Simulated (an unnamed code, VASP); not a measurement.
## One calculation of MgO, two programs

INCAR

```
SYSTEM = MgO
PREC = Accurate
ENCUT = 600
EDIFF = 1E-7
ISMEAR = 0
SIGMA = 0.02
LREAL = .FALSE.
LASPH = .TRUE.
NELM = 120
ALGO = Normal
ISIF = 3
LWAVE = .FALSE.
LCHARG = .FALSE.
IBRION = 2
NSW = 100
EDIFFG = -0.002
GGA_COMPAT = .FALSE.
NELMIN = 4
```

Contents of KPOINTS:

```
Automatic mesh
0
G
  8 8 8
  0 0 0
```

The input POSCAR:

```
MgO
1.0
    0.0000000000      2.0805909286      2.0805909286
    2.0805909286      0.0000000000      2.0805909286
    2.0805909286      2.0805909286      0.0000000000
Mg O
1 1
Direct
    0.0000000000      0.0000000000      0.0000000000
    0.5000000000      0.5000000000      0.5000000000
```

Input for the unnamed code:

```yaml
crystal:
  lattice:
    - [0.0, 2.0805909286, 2.0805909286]
    - [2.0805909286, 0.0, 2.0805909286]
    - [2.0805909286, 2.0805909286, 0.0]
  atoms:
    - { symbol: Mg, position: [0.0, 0.0, 0.0] }
    - { symbol: O, position: [0.5, 0.5, 0.5] }
basis:
  ecutwfc: 600.0
kpoints:
  mp_grid: { grid: [8, 8, 8] }
hamiltonian:
  xc: lda
  pseudopotentials: { kind: paw, paw: { folder: soft_1 } }
scf:
  occupations: { method: gaussian, width: 0.02 }
output:
  forces: true
  stress: true
  eigenvalues: true
  write_density: true
  write_potential: true
  elf: true
  volumetric_format: npy
relax:
  adjacent_minimum: "off"
  f_tol: 0.002
  max_steps: 80
  cell: { stress_tol: 0.02 }
```

Alike in both runs: task relaxation of cell and atoms; functional LDA; k mesh 8 × 8 × 8; occupations gaussian, width 0.02 eV; no spin polarisation.

|  | VASP | unnamed code |
| --- | --- | --- |
| version | VASP 6.6.1 | unnamed code |
| potentials or method | VASP PAW LDA potentials, release 64 (Mg, O), cutoff 600 eV | scalar-relativistic, plane waves, PAW |
| valence electrons in the cell | 8 | 16 |

|  | VASP | unnamed code | unnamed code less VASP |
| --- | --- | --- | --- |
| gap on the k mesh at the Fermi level, each at its own relaxed structure (eV) | 5.15 | 5.03 | -0.124 |
| relaxed volume (Å³/atom) | 8.89 | 9.00 | +0.111 |
| relaxed cell length with the largest relative difference (Å) | 2.930 | 2.942 | +0.0122 |

LDA's correlation is that of Perdew and Zunger in VASP and of Perdew and Wang (1992) in the unnamed code. VASP's potentials hold 8 valence electrons a cell and the unnamed code's 16, so a difference there can come from the potentials and not from the codes.

Cost of the runs:

|  | unnamed code | VASP |
| --- | --- | --- |
| wall time | 1.5 s | not given |
| run on | 3 threads | 1 core |
| processor | Intel Xeon at 2.3 GHz | AMD EPYC 9R45 (Zen 5) |
| launch command | `dft run input.yaml --threads 3 --pin off --max-ram 6144MiB --backend cpu --events-out ev --progress --plain --runs-dir out` | `mpirun -np 1 vasp_std > vasp.out` |

Each time is that of a single run on a host shared with other jobs, which can slow it. The unnamed code's time covers its whole relaxation, of 4 steps. The unnamed code was a development build. These times show the scale of the cost.
